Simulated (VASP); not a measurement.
Here is a VASP 6.6.1 calculation.

File INCAR:

```
SYSTEM = Ag
  PREC = Accurate
  ENCUT = 400
  EDIFF = 1E-6
  ISMEAR = 1
  SIGMA = 0.1
  LREAL = .FALSE.
  LASPH = .TRUE.
  NELM = 120
  ALGO = Normal
  ISIF = 2
  LWAVE = .FALSE.
  LCHARG = .FALSE.
  LDIPOL = .TRUE.
  IDIPOL = 3
  DIPOL = 0.5 0.5 0.681
  GGA = PS
  NBANDS = 30
  GGA_COMPAT = .FALSE.
  NELMDL = -8
```

KPOINTS

```
Automatic mesh
0
G
  21 21 1
  0 0 0
```

The input POSCAR:

```
Ag
1.0
    2.9261087288      0.0000000000      0.0000000000
   -1.4630543644      2.5340844934      0.0000000000
    0.0000000000      0.0000000000     30.5520045017
Ag
4
Direct
    0.0000000000      0.0000000000      0.5674681250
    0.6666666667      0.3333333333      0.6437479224
    0.3333333333      0.6666666667      0.7190180637
    1.0000000000      0.0000000000      0.7940233744
```

Potentials or basis: VASP PAW PBE potentials, release 64 (Ag).

The run is started by

```bash
$ cat potpaw_PBE.64/Ag/POTCAR > POTCAR
$ mpirun -np 1 vasp_std > vasp.out
```

Task: Estimate the band gap on the k mesh.

Result: Zero (bands 22 and 23 overlap by 6.24 eV).

Task: Estimate the largest force.

Result: 0.154 eV/Å.

Forces on the atoms (eV/Å):
```
Ag   0.000  0.000  0.154
Ag   0.000  0.000 -0.109
Ag   0.000  0.000 -0.011
Ag   0.000  0.000 -0.034
```

Caveat: the PAW data sets were made with another functional, which shifts forces and pressure a little.

The PBEsol single point behind this (4 atoms in its input) took 5.5 min on one MPI rank of Intel Xeon 8481C. The host was shared with other jobs.
